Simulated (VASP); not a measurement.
# SrTiO3 (Cmmm) in VASP: single point with PBE

Aim: the single point of SrTiO3 with PBE.

All numbers are computed with VASP 6.6.1; they aren't measurements. Logs are shortened: lines on timing, memory, paths and dates and some standing lists are left out, and cuts for length are marked.

## 1. The cell of the first run

The structure is orthorhombic, space group Cmmm (No. 65). The conventional cell has a = 5.470 Å, b = 5.686 Å, c = 3.868 Å, α = 90.00°, β = 90.00°, γ = 90.00°. Sr (site symmetry mmm) has 12 O at 2.73 to 2.84 Å and 8 Ti at 3.35 to 3.44 Å within 3.6 Å. Ti (site symmetry mmm) has 6 O at 1.93 to 1.97 Å within 2.6 Å. O (site symmetry 2/m) has 2 Ti at 1.97 Å within 2.6 Å. O (site symmetry mmm) has 2 Ti at 1.93 Å within 2.6 Å.

## 2. Single point, PBE

INCAR reads:

```
SYSTEM = SrTiO3
  PREC = Accurate
  ENCUT = 520
  EDIFF = 1E-6
  ISMEAR = 0
  SIGMA = 0.02
  LREAL = .False.
  LASPH = .True.
  NELM = 80
  ALGO = Normal
  ISIF = 2
  LWAVE = .False.
  LCHARG = .False.
  GGA = PE
  ISYM = 0
  NBANDS = 28
```

KPOINTS reads:

```
Automatic mesh
0
Gamma
  7 5 9
  0 0 0
```

POSCAR reads:

```
SrTiO3
1.0
    3.8677060746      0.0000000000      0.0000000000
    0.0000000000      5.4697623860      0.0000000000
    0.0000000000     -2.7348811930      2.8428896627
Sr Ti O
1 1 3
Direct
    0.0000000000      0.0000000000      0.0000000000
    0.5000000000      0.5000000000      0.0000000000
    0.5000000000      0.0000000000      0.5000000000
    0.5000000000      0.5000000000      0.5000000000
    0.0000000000      0.5000000000      0.0000000000
```

Potentials or basis: VASP PAW PBE potentials, release 64 (Sr_sv, Ti_sv, O).

On the command line:

```bash
$ cat potpaw_PBE.64/Sr_sv/POTCAR potpaw_PBE.64/Ti_sv/POTCAR potpaw_PBE.64/O/POTCAR > POTCAR
$ mpirun -np 1 vasp_std > vasp.out
```

OUTCAR:

```text
SYSTEM = SrTiO3
   PREC = Accurate
   ENCUT = 520
   EDIFF = 1E-6
   ISMEAR = 0
   LREAL = .False.
   LASPH = .True.
   NELM = 80
   ISIF = 2
   GGA = PE
   ISYM = 0

 ion  position               nearest neighbor table
   1  0.000  0.000  0.000-   5 2.73   5 2.73   3 2.76   3 2.76   4 2.76   4 2.76   3 2.76   4 2.76
                             3 2.76   4 2.76   5 2.84   5 2.84   2 3.35   2 3.35   2 3.35   2 3.35
   2  0.500  0.500  0.000-   5 1.93   5 1.93   3 1.97   4 1.97   3 1.97   4 1.97   1 3.35   1 3.35
                             1 3.35   1 3.35   1 3.44   1 3.44   1 3.44   1 3.44
   3  0.500  0.000  0.500-   2 1.97   2 1.97   1 2.76   1 2.76   1 2.76   1 2.76
   4  0.500  0.500  0.500-   2 1.97   2 1.97   1 2.76   1 2.76   1 2.76   1 2.76
   5  0.000  0.500  0.000-   2 1.93   2 1.93   1 2.73   1 2.73   1 2.84   1 2.84

IMPORTANT INFORMATION: All symmetrisations will be switched off!
NOSYMM: (Re-)initialisation of all symmetry stuff for point group C_1.

----------------------------------------------------------------------------------------

                                     Primitive cell

  volume of cell :      60.1426

  direct lattice vectors                    reciprocal lattice vectors
     3.867706075  0.000000000  0.000000000     0.258551188  0.000000000  0.000000000
     0.000000000  5.469762386  0.000000000     0.000000000  0.182823298  0.175877385
     0.000000000 -2.734881193  2.842889663     0.000000000  0.000000000  0.351754770

  length of vectors
     3.867706075  5.469762386  3.944818979     0.258551188  0.253687235  0.351754770

  position of ions in fractional coordinates (direct lattice)
     0.000000000  0.000000000  0.000000000
     0.500000000  0.500000000  0.000000000
     0.500000000  1.000000000  0.500000000
     0.500000000  0.500000000  0.500000000
     0.000000000  0.500000000  0.000000000

  ion indices of the primitive-cell ions
   primitive index   ion index
                 1           1
                 2           2
                 3           3
                 4           4
                 5           5

----------------------------------------------------------------------------------------

 KPOINTS: Automatic mesh

Automatic generation of k-mesh.
 Grid dimensions read from file:
 generate k-points for:    7    5    9

 Generating k-lattice:

  Cartesian coordinates                     Fractional coordinates (reciprocal lattice)
     0.036935884  0.000000000  0.000000000     0.142857143  0.000000000  0.000000000
     0.000000000  0.036564660  0.035175477     0.000000000  0.200000000  0.000000000
     0.000000000  0.000000000  0.039083863     0.000000000  0.000000000  0.111111111

[... 83 lines left out ...]
   NFREE  =      0    steps in history (QN), initial steepest desc. (CG)
   ISIF   =      2    stress and relaxation
   ISYM   =      0    0-nonsym 1-usesym 2-fastsym
   POTIM  = 0.5000    time-step for ionic-motion
   TEBEG  =    0.0;   TEEND  =   0.0 temperature during run
   PSTRESS=    0.0 pullay stress
   NELECT =      40.0000    total number of electrons
   NUPDOWN=      -1.0000    fix difference up-down
   EMIN   =  10.00;   EMAX   =-10.00  energy-range for DOS
   EFERMI =   0.00;   METHOD = LEGACY
   ISMEAR =     0;   SIGMA  =   0.02  broadening in eV -4-tet -1-fermi 0-gaus
   EFERMI_NEDOS =   21; number of points for ismear=-14 and -15
   IALGO  =     38    algorithm
   IMIX   =      4    mixing-type and parameters
     AMIX     =   0.40;   BMIX     =  1.00
     AMIX_MAG =   1.60;   BMIX_MAG =  1.00
  volume/ion in A,a.u.               =      12.03        81.17
  Fermi-wavevector in a.u.,A,eV,Ry     =   1.429006  2.700431 27.783905  2.042059
  Thomas-Fermi vector in A             =   2.549007
   LORBIT       =      0    0 simple, 1 ext, 2 COOP (PROOUT), +10 PAW based schemes
   GGA     = PE    functional components
   LHFCALC =     F    Hartree Fock is set to
   AEXX    =    0.0000 exact exchange contribution
   IVDW    =     0    specifies the selected vdW correction
   LEPSILON=     F    determine dielectric tensor
   LRPA    =     F    only Hartree local field effects (RPA)
 non-spin polarized calculation
 Gauss-broadening in eV      SIGMA  =   0.02
  energy-cutoff  :      520.00
  volume of cell :       60.14
 maximum number of plane-waves:      1632
 NGX is ok and might be reduce to    30

 number of electron      40.0000017 magnetization

 Free energy of the ion-electron system (eV)
  ---------------------------------------------------
  ext. energy  EPLUGINS =         0.00000000
  ---------------------------------------------------
  free energy    TOTEN  =       -40.04939968 eV

  energy without entropy =      -40.04939968  energy(sigma->0) =      -40.04939968

 E-fermi :   4.3179     XC(G=0): -11.2180

 val. band max:        4.0328308885   @ k =  -0.4286   0.0000   0.4444
 cond. band min:       5.8634272347   @ k =   0.0000   0.0000   0.0000
 fundamental gap:      1.8305963461
 Fermi energy:         4.3179375384

 k-point     1 :       0.0000    0.0000    0.0000
  band No.  band energies     occupation
      1     -52.4248      2.00000
      2     -28.7354      2.00000
      3     -28.6761      2.00000
      4     -28.6761      2.00000
      5     -28.6430      2.00000
      6     -13.3164      2.00000
[... 733 lines left out ...]
     27      10.9782      0.00000
     28      11.9618      0.00000

 [... further k-points ...]

------------------------ aborting loop because EDIFF is reached ----------------------------------------

  FORCE on cell =-STRESS in cart. coord.  units (eV):
  Direction    XX          YY          ZZ          XY          YZ          ZX
  --------------------------------------------------------------------------------------
  -------------------------------------------------------------------------------------
  Total        2.4208346      2.3153901     -0.9655248     -0.0000054      0.0002764      0.0000029
  in kB       64.4902063     61.6812015    -25.7212522     -0.0001431      0.0073637      0.0000776
  external PRESSURE =      33.4833852 kB  Pullay stress =       0.0000000 kB

 VOLUME and BASIS-vectors are now :
 -----------------------------------------------------------------------------
  energy-cutoff  :      520.00
  volume of cell :       60.14
      direct lattice vectors                 reciprocal lattice vectors
     3.867706075  0.000000000  0.000000000     0.258551188  0.000000000  0.000000000
     0.000000000  5.469762386  0.000000000     0.000000000  0.182823298  0.175877385
     0.000000000 -2.734881193  2.842889663     0.000000000  0.000000000  0.351754770

 POSITION                                       TOTAL-FORCE (eV/Angst)
 -----------------------------------------------------------------------------------
      0.00000      0.00000      0.00000         0.000001      0.000001      0.000001
      1.93385      2.73488      0.00000        -0.000001     -0.000000      0.000002
      1.93385     -1.36744      1.42144         0.000001      0.000000     -0.000002
      1.93385      1.36744      1.42144         0.000000      0.000001     -0.000000
      0.00000      2.73488      0.00000        -0.000000     -0.000002     -0.000001
 -----------------------------------------------------------------------------------
    total drift:                                0.000000      0.000002      0.000000

  FREE ENERGIE OF THE ION-ELECTRON SYSTEM (eV)
  ---------------------------------------------------
  free  energy   TOTEN  =       -40.0493996799 eV

  energy  without entropy=      -40.0493996799  energy(sigma->0) =      -40.04939968
```

OSZICAR:

```text
N       E                     dE             d eps       ncg     rms          rms(c)
DAV:   1     0.431380798466E+03    0.43138E+03   -0.21496E+04  8848   0.159E+03
DAV:   2    -0.477300338524E+01   -0.43615E+03   -0.41631E+03  9964   0.438E+02
DAV:   3    -0.482594166018E+02   -0.43486E+02   -0.43155E+02 12140   0.135E+02
DAV:   4    -0.503358078748E+02   -0.20764E+01   -0.20718E+01 13452   0.252E+01
DAV:   5    -0.503895140476E+02   -0.53706E-01   -0.53696E-01 12356   0.340E+00    0.263E+01
DAV:   6    -0.401040362983E+02    0.10285E+02   -0.53381E+01 13008   0.644E+01    0.144E+01
DAV:   7    -0.401349128067E+02   -0.30877E-01   -0.80929E+00 11708   0.214E+01    0.108E+01
DAV:   8    -0.400975545619E+02    0.37358E-01   -0.13556E+00 10716   0.120E+01    0.302E+00
DAV:   9    -0.400628482869E+02    0.34706E-01   -0.30606E-01 11488   0.473E+00    0.124E+00
DAV:  10    -0.400539662061E+02    0.88821E-02   -0.91009E-02 11432   0.223E+00    0.648E-01
DAV:  11    -0.400494754916E+02    0.44907E-02   -0.19659E-02 14384   0.135E+00    0.151E-01
DAV:  12    -0.400494306245E+02    0.44867E-04   -0.13025E-03 10892   0.361E-01    0.123E-01
DAV:  13    -0.400494172331E+02    0.13391E-04   -0.20650E-04 14572   0.134E-01    0.545E-02
DAV:  14    -0.400494006766E+02    0.16556E-04   -0.25545E-04 10228   0.109E-01    0.276E-02
DAV:  15    -0.400493999148E+02    0.76183E-06   -0.22174E-05 12040   0.357E-02    0.112E-02
DAV:  16    -0.400493996799E+02    0.23491E-06   -0.46448E-06 10108   0.211E-02
   1 F= -.40049400E+02 E0= -.40049400E+02  d E =-.808056E-92
```

Wall time 5 min (1 thread of Oxide Virtual Turin-like, shared host); peak memory 0.34 GiB.

What came out:

```yaml
Free_energy: -40.0494 eV
Pressure: 3.3 GPa
Band_gap_on_the_k_mesh: 1.83 eV (least direct gap 2.03 eV)
```

Stress tensor (GPa, compression positive):
```
 6.45  0.00  0.00
 0.00  6.17  0.00
 0.00  0.00 -2.57
```

Levels at points of the mesh, in eV from the valence-band top:
```tsv
k point	band 16	band 17	band 18	band 19	band 20	band 21	band 22	band 23	band 24	band 25
(0.00, 0.00, 0.00)	-1.06	-1.05	-0.40	-0.30	-0.20	1.83	1.85	1.96	4.20	4.35
```

Caveat: the stress differs along the axes, from -3 to 6 GPa.
